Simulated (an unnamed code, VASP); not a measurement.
# Two plane-wave programs on Mg3CO3

The input INCAR:

```
SYSTEM = Mg3CO3
  ALGO = Fast
  DIPOL = 0.5 0.5 0.341
  EDIFF = 1E-7
  ENCUT = 520
  GGA = PE
  IDIPOL = 3
  ISIF = 2
  ISMEAR = 0
  ISPIN = 2
  LASPH = .True.
  LCHARG = .False.
  LDIPOL = .True.
  LORBIT = 11
  LREAL = .False.
  LWAVE = .False.
  MAGMOM = 0 0 0 0 0 0 2
  NBANDS = 27
  NELM = 150
  PREC = Accurate
  SIGMA = 0.05
```

KPOINTS

```
k-points
0
Gamma
  9 9 1
  0 0 0
```

The input POSCAR:

```
Mg3CO3
1.0
    3.0085896345      0.0000000000      0.0000000000
   -1.5042948172      2.6055150530      0.0000000000
    0.0000000000      0.0000000000     23.0789991983
O Mg C
3 3 1
Direct
    0.3333333333      0.6666666667      0.1733177408
    0.0000000000      0.0000000000      0.2797566348
    0.6666666667      0.3333333333      0.3878522578
    0.6666666667      0.3333333333      0.2265371878
    0.3333333333      0.6666666667      0.3281901435
    0.0000000000      0.0000000000      0.4367173425
    0.0000000000      0.0000000000      0.5550067006
```

Input for the unnamed code:

```yaml
crystal:
  lattice:
    - [3.0085896345, 0.0, 0.0]
    - [-1.5042948172, 2.605515053, 0.0]
    - [0.0, 0.0, 23.0789991983]
  atoms:
    - { symbol: O, position: [0.3333333333, 0.6666666667, 0.1733177408] }
    - { symbol: Mg, position: [0.6666666667, 0.3333333333, 0.2265371878] }
    - { symbol: O, position: [0.0, 0.0, 0.2797566348] }
    - { symbol: Mg, position: [0.3333333333, 0.6666666667, 0.3281901435] }
    - { symbol: O, position: [0.6666666667, 0.3333333333, 0.3878522578] }
    - { symbol: Mg, position: [0.0, 0.0, 0.4367173425] }
    - { symbol: C, position: [0.0, 0.0, 0.5550067006], spin: 2.0 }
basis:
  ecutwfc: 420
kpoints:
  mp_grid: { grid: [9, 9, 1] }
hamiltonian:
  xc: pbe
  pseudopotentials: { kind: paw, paw: { folder: soft_1 } }
scf:
  occupations: { method: gaussian, width: 0.05 }
output:
  forces: true
  eigenvalues: true
  populations: true
magnetization:
  spin_polarized: true
efield:
  axis: 3
  dipole_correction: true
  ramp_width: 0.04
```

Alike in both runs: task single point; functional PBE; k mesh 9 × 9 × 1; occupations gaussian, width 0.05 eV; collinear spin.

```csv
,VASP,unnamed code
version,VASP 6.6.1,unnamed code
potentials or method,"VASP PAW PBE potentials, release 64 (O, Mg, C)","scalar-relativistic, plane waves, PAW"
plane-wave cutoff (eV),520,420
valence electrons in the cell,28,52
```

```csv
,VASP,unnamed code,unnamed code less VASP
gap on the k mesh at the Fermi level (eV),none,none,-
rms of the force components (eV/Å),0.899,0.857,-0.0422
net moment per atom (μB),0.11,0.23,+0.117
size of the moment on the site where the two differ most (μB),0.00,0.76,+0.761
```

The net moments are unlike, so the other rows may belong to different states. Site moments also hang on the region over which each program counts them. A gap of «none» marks a metal or a gap that the smearing closes. VASP's potentials hold 28 valence electrons a cell and the unnamed code's 52, so a difference there can come from the potentials and not from the codes. The unnamed code's warnings: vacuum below fermi.

Cost of the runs:

|  | unnamed code | VASP |
| --- | --- | --- |
| wall time | 8.6 s | not given |
| run on | 2 threads | 1 core |
| processor | AMD EPYC 9R45 (Zen 5) | virtual AMD Turin |
| launch command | `dft run input.yaml --threads 2 --pin off --max-ram 6144MiB --backend cpu --events-out ev --progress --plain --runs-dir out` | `mpirun -np 1 vasp_std > vasp.out` |

Each run was timed once on a shared host, so it is rough. A time includes anything else that the run computed. The unnamed code was a development build.
